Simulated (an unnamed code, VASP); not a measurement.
**Ta3SiO4: VASP beside the unnamed code**

```
Ta Si O
1.0
     4.87321    0.00000    0.00000
     0.00000    4.87321    0.00000
     0.00000    0.00000    4.87321
Ta Si O
3 1 4
Direct
  0.00000 0.50000 0.50000
  0.50000 0.00000 0.50000
  0.50000 0.50000 0.00000
  0.00000 0.00000 0.00000
  0.50000 0.00000 0.00000
  0.00000 0.50000 0.00000
  0.00000 0.00000 0.50000
  0.50000 0.50000 0.50000
```

Alike in both runs: task relaxation of cell and atoms; functional PBE; k mesh 4 × 4 × 4; occupations gaussian, width 0.1 eV; collinear spin.

```csv
,VASP,unnamed code
version,VASP 6.6.1,unnamed code
potentials or method,"VASP PAW PBE potentials, release 64 (Ta_pv, Si, O), cutoff 600 eV","scalar-relativistic, plane waves, PAW"
valence electrons in the cell,61,67
```

|  | VASP | unnamed code | unnamed code less VASP |
| --- | --- | --- | --- |
| gap on the k mesh at the Fermi level, each at its own relaxed structure (eV) | none | none | - |
| net moment per atom (μB) | 0.00 | 0.00 | 0.000 |
| relaxed volume (Å³/atom) | 11.53 | 11.51 | -0.026 |
| relaxed cell length with the largest relative difference (Å) | 4.519 | 4.515 | -0.0034 |

A gap of «none» marks a metal or a gap that the smearing closes. VASP's potentials hold 61 valence electrons a cell and the unnamed code's 67, so a difference there can come from the potentials and not from the codes. The unnamed code's warnings: seeded moment not kept.

Spin-orbit coupling is off throughout. Noted on VASP's run: the volume moved by over 15 %.

Time and hardware:

- unnamed code: 118 s of wall time on 1 thread of an Arm Neoverse N1, started by `dft run input.yaml --threads 1 --pin off --max-ram 2048MiB --backend cpu --events-out ev --progress --plain --runs-dir out`.

Each run was timed once on a shared host, so it is rough. The unnamed code's time covers its whole relaxation, of 5 steps. The unnamed code was a development build. These times show the scale of the cost.
